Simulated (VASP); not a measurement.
A run of VASP 6.6.1 is set up as follows.

Contents of POSCAR:

```
Ru
1.0
   -1.3516853734      2.3411877425      0.0000000000
    0.0000000000      0.0000000000      4.2640821151
    4.0550561201      2.3411877425      0.0000000000
Ru
4
Direct
    0.5000000000      0.2500000000      0.1666666670
    0.0000000000      0.2500000000      0.6666666670
    0.0000000000      0.7500000000      0.3333333330
    0.5000000000      0.7500000000      0.8333333330
```

The input INCAR.step1:

```
PREC = Accurate ; ENCUT = 520
ISMEAR = -1 ; SIGMA = 0.08
LREAL = F ; LASPH = T
NELM = 100 ; NBANDS = 36
GGA = PE ; ALGO = Normal
EDIFF = 1E-4 ; LWAVE = T
LCHARG = F
```

Contents of INCAR.step2:

```
PREC = Accurate ; ENCUT = 520
EDIFF = 1E-6 ; ISMEAR = -1
SIGMA = 0.08 ; LREAL = F
LASPH = T ; NELM = 100
ALGO = Normal ; ISIF = 2
LWAVE = F ; LCHARG = F
METAGGA = R2SCAN ; LMIXTAU = T
NBANDS = 36 ; ISTART = 1
```

KPOINTS

```
regular mesh
0
Gamma
  12 8 7
```

Potentials or basis: VASP PAW PBE potentials, release 64 (Ru_pv).

Command:

```bash
$ cat potpaw_PBE.64/Ru_pv/POTCAR > POTCAR
$ cp INCAR.step1 INCAR
$ mpirun -np 1 vasp_std > vasp.out
$ cp INCAR.step2 INCAR
$ mpirun -np 1 vasp_std > vasp.out
```

Question: Predict the pressure.

Answer: 1.6 GPa.

Question: What does it give for the band gap on the k mesh?

Answer: Zero (bands 28 and 29 overlap by 2.62 eV).

Stress tensor (GPa, compression positive):
```
1.62 0.13 0.00
0.13 1.47 0.00
0.00 0.00 1.63
```

Caveat: the PAW data sets were made with another functional, which shifts forces and pressure a little.

Time and hardware: the r2SCAN single point behind this (4 atoms in its input) needed 4.5 min on one MPI rank of Intel Xeon 6975P-C (Granite Rapids). The host was shared with other jobs.
